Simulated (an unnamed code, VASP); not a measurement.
# One calculation of NbTe, two programs

File POSCAR:

```
NbTe
1.0
    0.0000000000      3.1825006690      3.1825006690
    3.1825006690      0.0000000000      3.1825006690
    3.1825006690      3.1825006690      0.0000000000
Nb Te
1 1
Direct
    0.0031421832     -0.0031421832      0.0031421832
    0.2500000000      0.2500000000      0.2500000000
```

INCAR.step1

```
ALGO     = Normal         # electronic algorithm
EDIFF    = 1E-4           # SCF threshold, eV
ENCUT    = 520            # plane-wave cutoff, eV
GGA      = PE             # functional
ISMEAR   = 0              # smearing method
ISPIN    = 2              # spin polarisation
LASPH    = T              # aspherical terms in the spheres
LCHARG   = F              # write CHGCAR
LMAXMIX  = 4              # l up to which the mixer works
LREAL    = F              # projectors in reciprocal space
LWAVE    = T              # write WAVECAR
MAGMOM   = 1.77 0         # initial moments
NBANDS   = 20             # bands
NELM     = 150            # most SCF steps
PREC     = Accurate       # precision mode
SIGMA    = 0.05           # smearing width, eV
```

INCAR.step2

```
ALGO     = Normal         # electronic algorithm
EDIFF    = 1E-6           # SCF threshold, eV
ENCUT    = 520            # plane-wave cutoff, eV
ISIF     = 2              # what is computed and relaxed
ISMEAR   = 0              # smearing method
ISPIN    = 2              # spin polarisation
ISTART   = 1            
LASPH    = T              # aspherical terms in the spheres
LCHARG   = F              # write CHGCAR
LMAXMIX  = 4              # l up to which the mixer works
LMIXTAU  = T            
LORBIT   = 11             # projections on sites
LREAL    = F              # projectors in reciprocal space
LWAVE    = F              # write WAVECAR
MAGMOM   = 1.77 0         # initial moments
METAGGA  = R2SCAN         # meta-GGA
NBANDS   = 20             # bands
NELM     = 150            # most SCF steps
PREC     = Accurate       # precision mode
SIGMA    = 0.05           # smearing width, eV
```

The input KPOINTS:

```
k-points
0
Gamma
  10 10 10
```

Input for the unnamed code:

```yaml
crystal:
  lattice:
    - [0.0, 3.182500669, 3.182500669]
    - [3.182500669, 0.0, 3.182500669]
    - [3.182500669, 3.182500669, 0.0]
  atoms:
    - { symbol: Nb, position: [0.0031421832, -0.0031421832, 0.0031421832], spin: 1.77 }
    - { symbol: Te, position: [0.25, 0.25, 0.25] }
basis:
  ecutwfc: 500
  ecutrho_ratio: 4
kpoints:
  mp_grid: { grid: [10, 10, 10] }
hamiltonian:
  xc: r2scan
scf:
  occupations: { method: gaussian, width: 0.05 }
output:
  forces: true
  stress: true
  eigenvalues: true
  populations: true
  write_density: true
  write_potential: true
  elf: true
  volumetric_format: npy
magnetization:
  spin_polarized: true
checkpoint:
  read: start.run
  write: ck
  compress: false
  write_wavefunctions: false
  write_every: 100000
```

Alike in both runs: task single point; functional r2SCAN; k mesh 10 × 10 × 10; occupations gaussian, width 0.05 eV; collinear spin.

```csv
,VASP,unnamed code
version,VASP 6.6.1,unnamed code
potentials or method,"VASP PAW PBE potentials, release 64 (Nb_sv, Te), cutoff 520 eV","scalar-relativistic, plane waves, PAW"
valence electrons in the cell,19,29
```

```csv
,VASP,unnamed code,unnamed code less VASP
gap on the k mesh at the Fermi level (eV),none,none,-
pressure (GPa),0.0,0.1,+0.10
"traceless stress, the component that is largest in VASP (GPa)",0.60,0.61,+0.007
rms of the force components (eV/Å),0.105,0.105,+0.0008
net moment per atom (μB),1.15,1.15,0.000
size of the moment on the site where the two differ most (μB),1.71,1.60,-0.108
```

VASP's potentials were made for PBE, not for r2SCAN. Site moments also hang on the region over which each program counts them. Atom by atom the forces differ by 0.001 eV/Å (rms over components). A gap of «none» marks a metal or a gap that the smearing closes. VASP's potentials hold 19 valence electrons a cell and the unnamed code's 29, so a difference there can come from the potentials and not from the codes. The unnamed code's warnings: stability check not made.

Spin-orbit coupling is off throughout.

Cost of the runs:

|  | unnamed code | VASP |
| --- | --- | --- |
| wall time | 65 s | not given |
| run on | 2 threads | 1 core |
| processor | Arm Neoverse V2 | virtual AMD Turin |
| launch command | `dft run input.yaml --threads 2 --pin off --max-ram 2662MiB --backend cpu --events-out ev --progress --plain --runs-dir out` | `mpirun -np 1 vasp_std > vasp.out` |

Each time is that of a single run on a host shared with other jobs, which can slow it. A run may also have computed things that aren't shown. The unnamed code was a development build. These times show the scale of the cost.
